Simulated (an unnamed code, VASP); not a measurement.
**Two plane-wave programs on Ir4Ru**

INCAR

```
PREC = Accurate
ENCUT = 500
EDIFF = 1E-6
ISMEAR = 0
SIGMA = 0.1
LREAL = F
LASPH = T
NELM = 300
ALGO = All
ISIF = 2
LWAVE = F
LCHARG = F
GGA = PE
NBANDS = 61
GGA_COMPAT = F
ISEARCH = 1
KPAR = 4
```

Contents of KPOINTS:

```
regular mesh
0
Gamma
  6 6 1
```

File POSCAR:

```
Ir4Ru
1.0
    2.7444621000      0.0000000000      0.0000000000
   -1.3722310000      2.3767739000      0.0000000000
    0.0000000000      0.0000000000     22.0651438000
Ru Ir
2 8
Direct
    0.3333333000      0.6666667000      0.2500000000
    0.6666667000      0.3333333000      0.7500000000
    0.3333333000      0.6666667000      0.6523470000
    0.3333333000      0.6666667000      0.8476530000
    0.3333333000      0.6666667000      0.0505000000
    0.3333333000      0.6666667000      0.4495000000
    0.6666667000      0.3333333000      0.9495000000
    0.6666667000      0.3333333000      0.1523470000
    0.6666667000      0.3333333000      0.3476530000
    0.6666667000      0.3333333000      0.5505000000
```

Input for the unnamed code:

```yaml
crystal:
  lattice:
    - [2.7444621, 0.0, 0.0]
    - [-1.372231, 2.3767739, 0.0]
    - [0.0, 0.0, 22.0651438]
  atoms:
    - { symbol: Ru, position: [0.3333333, 0.6666667, 0.25] }
    - { symbol: Ru, position: [0.6666667, 0.3333333, 0.75] }
    - { symbol: Ir, position: [0.3333333, 0.6666667, 0.652347] }
    - { symbol: Ir, position: [0.3333333, 0.6666667, 0.847653] }
    - { symbol: Ir, position: [0.3333333, 0.6666667, 0.0505] }
    - { symbol: Ir, position: [0.3333333, 0.6666667, 0.4495] }
    - { symbol: Ir, position: [0.6666667, 0.3333333, 0.9495] }
    - { symbol: Ir, position: [0.6666667, 0.3333333, 0.152347] }
    - { symbol: Ir, position: [0.6666667, 0.3333333, 0.347653] }
    - { symbol: Ir, position: [0.6666667, 0.3333333, 0.5505] }
basis:
  ecutwfc: 420
kpoints:
  mp_grid: { grid: [6, 6, 1] }
hamiltonian:
  xc: pbe
scf:
  occupations: { method: gaussian, width: 0.1 }
  lower_state_search: "off"
output:
  forces: true
  stress: true
  eigenvalues: true
```

Alike in both runs: task single point; functional PBE; k mesh 6 × 6 × 1; occupations gaussian, width 0.1 eV; no spin polarisation.

|  | VASP | unnamed code |
| --- | --- | --- |
| version | VASP 6.6.1 | unnamed code |
| potentials or method | VASP PAW PBE potentials, release 64 (Ru_pv, Ir) | scalar-relativistic, plane waves, PAW |
| plane-wave cutoff (eV) | 500 | 420 |
| valence electrons in the cell | 100 | 168 |

The unnamed code gave:

```
gap on the k mesh at the Fermi level (eV)                     : none
pressure (GPa)                                                : 0.9
traceless stress, the component that is largest in VASP (GPa) : -5.75
rms of the force components (eV/Å)                            : 0.037
```

Estimate VASP's values.

gap on the k mesh at the Fermi level (eV): none; pressure (GPa): 1.2; traceless stress, the component that is largest in VASP (GPa): -5.60; rms of the force components (eV/Å): 0.042.

Atom by atom the forces differ by 0.007 eV/Å (rms over components). A gap of «none» marks a metal or a gap that the smearing closes. VASP's potentials hold 100 valence electrons a cell and the unnamed code's 168, so a difference there can come from the potentials and not from the codes.

The k mesh is coarse, so the values compare programs but aren't converged. Spin-orbit coupling is off throughout.

Time and hardware:

|  | unnamed code | VASP |
| --- | --- | --- |
| wall time | 1.9 s | not given |
| run on | 4 threads | 4 cores (one MPI rank each) |
| processor | Intel Xeon Platinum 8259CL (Skylake/Cascade Lake) | Intel Xeon 6975P-C (Granite Rapids) |
| launch command | `dft run input.yaml --threads 4 --pin off --max-ram 8192MiB --backend cpu --events-out ev --progress --plain --runs-dir out` | `mpirun -np 4 vasp_std > vasp.out` |

Each time is that of a single run on a host shared with other jobs, which can slow it. A run may also have computed things that aren't shown. The unnamed code was a development build. These times show the scale of the cost.
